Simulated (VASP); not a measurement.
Here is a VASP 6.6.1 calculation.

Contents of INCAR:

```
SYSTEM = CdTe
ALGO = Normal ; EDIFF = 1E-6
ENCUT = 500 ; GGA = PE
GGA_COMPAT = .False. ; ISIF = 2
ISMEAR = 0 ; LASPH = .True.
LCHARG = .False. ; LREAL = .False.
LWAVE = .False. ; NBANDS = 16
NELM = 120 ; PREC = Accurate
SIGMA = 0.02
```

File KPOINTS:

```
k-points
0
Gamma
  8 8 8
  0 0 0
```

Contents of POSCAR:

```
CdTe
1.0
    0.0193185649      3.3235862174      3.2918021691
    3.3235862174      0.0193185649      3.2918021691
    3.3429047824      3.3429047824      0.0000000001
Cd Te
1 1
Direct
    0.0010566656      0.0010566656     -0.0010566656
    0.2489433344      0.2489433344      0.2510566656
```

Potentials or basis: VASP PAW PBE potentials, release 64 (Cd, Te).

Launch:

```console
$ cat potpaw_PBE.64/Cd/POTCAR potpaw_PBE.64/Te/POTCAR > POTCAR
$ mpirun -np 1 vasp_std > vasp.out
```

Q: Predict the band gap on the k mesh.

A: 0.55 eV.

Q: Estimate the pressure.

A: 0.0 GPa.

Stress tensor (GPa, compression positive):
```
-0.06 -0.22  0.00
-0.22 -0.06  0.00
 0.00  0.00  0.09
```

Caveat: the cell differs from its parent crystal (strained cell); spin-orbit coupling is left out, which moves the levels of the heavy elements.

Run time: the PBE single point behind this (2 atoms in its input) needed 2.1 min of wall time on one MPI rank of Intel Xeon 8259CL. The host was shared with other jobs.
